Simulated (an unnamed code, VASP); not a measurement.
## SrTiO3 in VASP and in the unnamed code

```
Sr Ti O
1.0
     4.02406    0.00000    0.00000
     0.00000    4.02406    0.00000
     0.00000    0.00000    3.84223
Sr Ti O
1 1 3
Direct
  0.00000 0.00000 0.00000
  0.50000 0.50000 0.50000
  0.50000 0.50000 0.00000
  0.50000 0.00000 0.50000
  0.00000 0.50000 0.50000
```

Change from the starting cell: epitaxial_xy strain +3.0%.

Alike in both runs: task single point; functional HSE06; k mesh 4 × 4 × 4; no spin polarisation.

|  | VASP | unnamed code |
| --- | --- | --- |
| version | VASP 6.6.1 | unnamed code |
| potentials or method | VASP PAW PBE potentials, release 64 (Sr_sv, Ti_sv, O) | plane waves, PAW |
| plane-wave cutoff (eV) | 520 | 420 |
| occupations | gaussian, width 0.01 eV | fixed |
| valence electrons in the cell | 40 | 40 |

|  | VASP | unnamed code | unnamed code less VASP |
| --- | --- | --- | --- |
| gap on the k mesh at the Fermi level (eV) | 3.13 | 3.17 | +0.037 |
| pressure (GPa) | -7.8 | -8.4 | -0.58 |
| traceless stress, the component that is largest in VASP (GPa) | 6.52 | 6.43 | -0.089 |

The unnamed code's warnings: stress exchange threshold loose, stress scf threshold loose.

Run times:

|  | VASP | unnamed code |
| --- | --- | --- |
| wall time | not given | 18 s |
| run on | 4 cores (one MPI rank each) | 2 threads |
| processor | virtual AMD Turin | AMD EPYC 7R13 (Zen 3) |
| GPUs | none | 1 NVIDIA H100 GPU |
| launch command | `mpirun -np 4 vasp_std > vasp.out` | not recorded |

Each time is that of a single run on a shared host, so it is rough. A time includes anything else that the run computed. The unnamed code was a development build.
